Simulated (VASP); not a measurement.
Runs of VASP 6.6.1 on RbZnBr3. The structure is that of space group Pm-3m (No. 221), or close to it. The cells are those of the table. 

| level | cell | cutoff (eV) | gap on the mesh (eV) | pressure (GPa) |
| --- | --- | --- | --- | --- |
| PBE | a = 5.266 Å, 5 atoms | 500 | 0.17 | 1.0 |
| PBE | a = 5.320 Å, 5 atoms | 500 | 0.10 | 0.1 |
| r2SCAN | a = 5.249 Å, 5 atoms | 550 | (a) | 0.0 |
| PBE | a = 5.373 Å, 5 atoms | 500 | 0.04 | (c) |
| r2SCAN | a = 5.141 Å, 5 atoms | 550 | (b) | 2.5 |

Alike in all rows: task single point; potentials or basis VASP PAW PBE potentials, release 64 (Rb_sv, Zn, Br); no spin polarisation; k mesh 4 × 4 × 4; smearing gaussian 0.01 eV.

**Question.** Estimate the missing entries.

**Answer.** (a) 0.77; (b) 0.91; (c) -0.7.

Caveats: semilocal functionals underestimate gaps, and a narrow one can read as zero (at least some runs); the PAW data sets were made with another functional, which shifts forces and pressure a little (at least some runs).

A k mesh can miss the band edges, and the runs leave out spin-orbit coupling on Br, Rb.

Wall time of the runs with 5 atoms in the input: PBE single point (3 runs), 43 to 69 s each on one MPI rank of Intel Xeon 8481C; r2SCAN single point (2 runs), 2.5 to 2.8 min each on one MPI rank of Intel Xeon (Emerald Rapids). The times give a sense of scale, and aren't a controlled comparison. The hosts were shared, so the times are rough.
